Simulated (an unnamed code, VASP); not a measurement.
## Fe in VASP and in the unnamed code

```xyz
7
Lattice="4.0041 0.0000 0.0000 -2.0021 3.4677 0.0000 0.0000 0.0000 20.9040" Properties=species:S:1:pos:R:3 pbc="T T T"
Fe    0.0000    0.0000    8.0776
Fe    0.0000    2.3118    8.8796
Fe    2.0021    1.1559    9.5357
Fe    0.0000    0.0000   10.4520
Fe    0.0000    2.3118   11.3683
Fe    2.0021    1.1559   12.0244
Fe    0.0000    0.0000   12.8264
```

Alike in both runs: functional PBE; k mesh 11 × 11 × 1; occupations fermi-dirac, width 0.1 eV; collinear spin.

The unnamed code relaxed the structure, and its values are those at the end. VASP's run is a single point on that final structure, the one shown.

```csv
,VASP,unnamed code
version,VASP 6.6.1,unnamed code
potentials or method,"VASP PAW PBE potentials, release 64 (Fe)","PAW with the unnamed code's default frozen-core files, scalar-relativistic"
plane-wave cutoff (eV),520,420
valence electrons in the cell,56,112
```

The unnamed code gave:

- rms of the force components (eV/Å): 0.003
- net moment per atom (μB): 2.57
- size of the moment on the site where the two differ most (μB): 2.80

Estimate VASP's values.

rms of the force components (eV/Å): 0.007; net moment per atom (μB): 2.59; size of the moment on the site where the two differ most (μB): 2.85.

Site moments also hang on the region over which each program counts them. The functional is the same, so the differences come from potentials, cutoffs and numerics. VASP's potentials hold 56 valence electrons a cell and the unnamed code's 112, so a difference there can come from the potentials and not from the codes. The unnamed code's warnings: stress scf threshold loose.

Run times:

|  | VASP | unnamed code |
| --- | --- | --- |
| wall time | not given | 72 s |
| run on | 2 cores (one MPI rank each) | 4 threads |
| processor | Intel Xeon Platinum 8488C (Sapphire Rapids) | Intel Xeon Platinum 8488C (Sapphire Rapids) |
| launch command | `mpirun -np 2 vasp_std > vasp.out` | `dft run input.yaml --threads 4 --pin off --max-ram 12288MiB --backend cpu --events-out ev --progress --plain --runs-dir out` |

Each time is that of a single run on a host shared with other jobs, which can slow it. The unnamed code's time covers its whole relaxation, of 4 steps. The unnamed code was a development build. These times show the scale of the cost.
